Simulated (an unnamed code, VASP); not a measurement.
**SnP2 in VASP and in the unnamed code**

```
Sn P
1.0
     2.05960    1.18911    4.82298
    -2.05960    1.18911    4.82298
     0.00000   -2.37822    4.82298
Sn P
1 2
Direct
  0.00000 0.00000 0.00000
  0.42646 0.42646 0.42646
  0.57354 0.57354 0.57354
```

Alike in both runs: functional PBE; k mesh 6 × 6 × 6; occupations gaussian, width 0.1 eV; no spin polarisation.

The unnamed code relaxed the structure, and its values are those at the end. VASP's run is a single point on that final structure, the one shown.

|  | VASP | unnamed code |
| --- | --- | --- |
| version | VASP 6.6.1 | unnamed code |
| potentials or method | VASP PAW PBE potentials, release 64 (Sn_d, P) | scalar-relativistic, plane waves, PAW |
| plane-wave cutoff (eV) | 500 | 420 |
| valence electrons in the cell | 24 | 24 |

|  | VASP | unnamed code | unnamed code less VASP |
| --- | --- | --- | --- |
| gap on the k mesh at the Fermi level (eV) | none | none | - |
| pressure (GPa) | 0.0 | 0.1 | +0.11 |
| rms of the force components (eV/Å) | 0.028 | 0.006 | -0.0220 |

A gap of «none» marks a metal or a gap that the smearing closes. The functional is the same, so the differences come from potentials, cutoffs and numerics.

How long it took:

- unnamed code: 5.4 s of wall time on 1 thread of an AMD EPYC 9R45 (Zen 5), started by `dft run input.yaml --threads 1 --pin off --max-ram 2560MiB --backend cpu --events-out ev --progress --plain --runs-dir out`.

Each run was timed once on a shared host, so it is rough. The unnamed code's time covers its whole relaxation, of 6 steps. The unnamed code was a development build.
